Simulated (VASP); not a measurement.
Set up this calculation in VASP 6.6.1, as the native input.

```yaml
Task: single point
Functional: PBE
Potentials_or_basis: VASP PAW PBE potentials, release 64 (Co, O)
Cutoff: 520 eV
k_mesh: 10 × 10 × 10
Occupations: fermi-dirac, width 0.05 eV
Spin: no spin polarisation
Dipole_correction: no
Further_INCAR_settings: ALGO = Normal; EDIFF = 1e-06; NBANDS = 14
```

The structure of CoO lies in POSCAR:

```
CoO
1.0
    2.5705263100      0.0000000000      0.0000000000
    0.0000000000      2.5705263100      0.0000000000
    0.0000000000      0.0000000000      2.5705263100
Co O
1 1
Direct
    0.0000000000      0.0000000000      0.0000000000
    0.5000000000      0.5000000000      0.5000000000
```

These files were run (other wordings do the same):

INCAR

```
SYSTEM = CoO
PREC = Accurate
ENCUT = 520
EDIFF = 1E-6
ISMEAR = -1
SIGMA = 0.05
LREAL = .FALSE.
LASPH = .TRUE.
NELM = 100
ALGO = Normal
ISIF = 2
LWAVE = .FALSE.
LCHARG = .FALSE.
GGA = PE
NBANDS = 14
```

KPOINTS

```
Automatic mesh
0
G
  10 10 10
  0 0 0
```

Potentials or basis: VASP PAW PBE potentials, release 64 (Co, O).

Launch:

```sh
$ cat potpaw_PBE.64/Co/POTCAR potpaw_PBE.64/O/POTCAR > POTCAR
$ mpirun -np 1 vasp_std > vasp.out
```

Results of the run:

```json
{
  "Pressure": "-4.0 GPa"
}
```

Caveat: an odd number of electrons without spin polarisation forces a metal; a magnetic or distorted state may lie lower; the run has no spin polarisation.

Wall time 18 s on 1 thread of Intel Xeon 8259CL, on a shared host, peak memory 0.13 GiB.
